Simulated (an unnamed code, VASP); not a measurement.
**Rh: VASP beside the unnamed code**

```
Rh
1.0
    -1.32508    1.32508    4.22462
     1.32508   -1.32508    4.22462
     1.32508    1.32508   -4.22462
Rh
2
Cartesian
  0.0000 0.0000 1.2033
  0.0000 0.0000 7.2459
```

Alike in both runs: functional PBEsol; k mesh 28 × 28 × 28; occupations gaussian, width 0.1 eV; no spin polarisation.

The unnamed code relaxed the structure, and its values are those at the end. VASP's run is a single point on that final structure, the one shown.

|  | VASP | unnamed code |
| --- | --- | --- |
| version | VASP 6.6.1 | unnamed code |
| potentials or method | VASP PAW PBE potentials, release 64 (Rh_pv) | scalar-relativistic, plane waves, PAW |
| plane-wave cutoff (eV) | 520 | 420 |
| valence electrons in the cell | 30 | 34 |

```tsv
	VASP	unnamed code	unnamed code less VASP
gap on the k mesh at the Fermi level (eV)	none	none	-
pressure (GPa)	0.0	0.0	+0.02
rms of the force components (eV/Å)	0.011	0.000	-0.0106
```

VASP's potentials were made for PBE, not for PBEsol. A gap of «none» marks a metal or a gap that the smearing closes. The functional is the same, so the differences come from potentials, cutoffs and numerics. VASP's potentials hold 30 valence electrons a cell and the unnamed code's 34, so a difference there can come from the potentials and not from the codes.
